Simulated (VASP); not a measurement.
A run of VASP 6.6.1 is set up as follows.

File INCAR:

```
PREC = Accurate ; ENCUT = 520
EDIFF = 1E-8 ; ISMEAR = -1
SIGMA = 0.05 ; LREAL = F
LASPH = T ; NELM = 100
ALGO = Normal ; ISIF = 2
LWAVE = F ; LCHARG = F
GGA = PS ; LEFG = T
NBANDS = 18
```

File KPOINTS:

```
regular mesh
0
Gamma
  12 12 12
```

POSCAR

```
CdAg
1.0
    3.3633000000      0.0000000000      0.0000000000
    0.0000000000      3.3633000000      0.0000000000
    0.0000000000      0.0000000000      3.3300000000
Cd Ag
1 1
Direct
    0.5000000000      0.5000000000      0.5000000000
    0.0000000000      0.0000000000      0.0000000000
```

Potentials or basis: VASP PAW PBE potentials, release 64 (Cd, Ag).

The run is started by

```sh
$ cat potpaw_PBE.64/Cd/POTCAR potpaw_PBE.64/Ag/POTCAR > POTCAR
$ mpirun -np 1 vasp_std > vasp.out
```

(1) Estimate the pressure.

(2) Estimate the band gap on the k mesh.

Results:

(1) -3.0 GPa.

(2) zero (an odd number of electrons rules out a gap without spin polarisation).

Caveat: the cell differs from its parent crystal (equal xx and yy strain of +1 %); without QUAD_EFG the Cq values of the log hold for a quadrupole moment of 1 mb, not for the nuclei; the PAW data sets were made with another functional, which shifts forces and pressure a little.

Time and hardware: the VASP run behind this (2 atoms in its input) took 49 s (wall time) on one MPI rank of Intel Xeon 6975P-C (Granite Rapids). The host was shared with other jobs.
